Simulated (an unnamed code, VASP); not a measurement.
# AlAs in VASP and in the unnamed code

Contents of INCAR:

```
SYSTEM = AlAs
ALGO = Normal ; EDIFF = 1E-6
ENCUT = 500 ; GGA = RP
GGA_COMPAT = .False. ; ISIF = 2
ISMEAR = 0 ; LASPH = .True.
LCHARG = .True. ; LELF = .True.
LREAL = .False. ; LVHAR = .True.
LWAVE = .False. ; NBANDS = 11
NELM = 120 ; PREC = Accurate
SIGMA = 0.05
```

File KPOINTS:

```
k-points
0
Gamma
  8 8 8
  0 0 0
```

Contents of POSCAR:

```
AlAs
1.0
    4.0027900700      0.0000000000      0.0000000000
    2.0013950350      3.4665178866      0.0000000000
    2.0013950350      1.1555059622      3.2682644063
As Al
1 1
Direct
    0.7500000000      0.7500000000      0.7500000000
    0.0000000000      0.0000000000      0.0000000000
```

File input.yaml:

```yaml
crystal:
  lattice:
    - [4.00279007, 0.0, 0.0]
    - [2.001395035, 3.4665178866, 0.0]
    - [2.001395035, 1.1555059622, 3.2682644063]
  atoms:
    - { symbol: As, position: [0.75, 0.75, 0.75] }
    - { symbol: Al, position: [0.0, 0.0, 0.0] }
kpoints:
  mp_grid: { grid: [8, 8, 8] }
scf:
  occupations: { method: gaussian, width: 0.05 }
hamiltonian:
  xc: rpbe
  pseudopotentials: { kind: all_electron, lapw: { basis_error: 0.001 } }
output:
  forces: true
  stress: true
  eigenvalues: true
```

Alike in both runs: task single point; functional RPBE; k mesh 8 × 8 × 8; occupations gaussian, width 0.05 eV; no spin polarisation.

```csv
,VASP,unnamed code
version,VASP 6.6.1,unnamed code
potentials or method,"VASP PAW PBE potentials, release 64 (As, Al), cutoff 500 eV","all-electron LAPW, scalar-relativistic"
```

The unnamed code gave:

```
gap on the k mesh at the Fermi level (eV) : 1.52
least direct gap on the mesh (eV)         : 2.19
pressure (GPa)                            : 4.2
```

Q: What did VASP give for the same quantities?

A: gap on the k mesh at the Fermi level (eV): 1.51; least direct gap on the mesh (eV): 2.19; pressure (GPa): 4.3.

VASP's potentials were made for PBE, not for RPBE. The unnamed code ran all-electron here, and VASP with PAW potentials.

Run times:

- unnamed code: 14 s of wall time on 1 thread of an Intel Xeon at 2.7 GHz, started by `dft run input.yaml --threads 1 --pin off --max-ram 3072MiB --backend cpu --events-out ev --progress --plain --runs-dir out`.

Each time is that of a single run on a host shared with other jobs, which can slow it. A run may also have computed things that aren't shown. The unnamed code was a development build.
